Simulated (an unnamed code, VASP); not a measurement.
**ZnSnN2 in VASP and in the unnamed code**

```
CELL_PARAMETERS angstrom
1.58369 0.91434 5.14982
-1.58369 0.91434 5.14982
0.00000 -1.82868 5.14982
ATOMIC_POSITIONS crystal
Zn 0.00000 0.00000 0.00000
Sn 0.50000 0.50000 0.50000
N 0.24647 0.24647 0.24647
N 0.75353 0.75353 0.75353
```

Alike in both runs: task single point; functional r2SCAN; k mesh 10 × 10 × 10; no spin polarisation.

|  | VASP | unnamed code |
| --- | --- | --- |
| version | VASP 6.6.1 | unnamed code |
| potentials or method | VASP PAW PBE potentials, release 64 (Zn, Sn_d, N) | plane waves, PAW |
| plane-wave cutoff (eV) | 520 | 500 |
| occupations | gaussian, width 0.01 eV | fixed |
| valence electrons in the cell | 36 | 36 |

The unnamed code gave:

```
gap on the k mesh at the Fermi level (eV)                     : 1.19
pressure (GPa)                                                : 0.0
traceless stress, the component that is largest in VASP (GPa) : 0.01
rms of the force components (eV/Å)                            : 0.001
```

What did VASP give for the same quantities?

gap on the k mesh at the Fermi level (eV): 1.22; pressure (GPa): 0.9; traceless stress, the component that is largest in VASP (GPa): -0.06; rms of the force components (eV/Å): 0.005.

VASP's potentials were made for PBE, not for r2SCAN. Atom by atom the forces differ by 0.007 eV/Å (rms over components).

Run times:

|  | VASP | unnamed code |
| --- | --- | --- |
| wall time | not given | 2.7 s |
| run on | 1 core | 4 threads |
| processor | Intel Xeon 6975P-C (Granite Rapids) | Intel Xeon 6975P-C (Granite Rapids) |
| launch command | `mpirun -np 1 vasp_std > vasp.out` | `dft run input.yaml --threads 4 --pin off --max-ram 4608MiB --backend cpu --events-out ev --progress --plain --runs-dir out` |

Each run was timed once on a shared host, so it is rough. A run may also have computed things that aren't shown. The unnamed code was a development build.
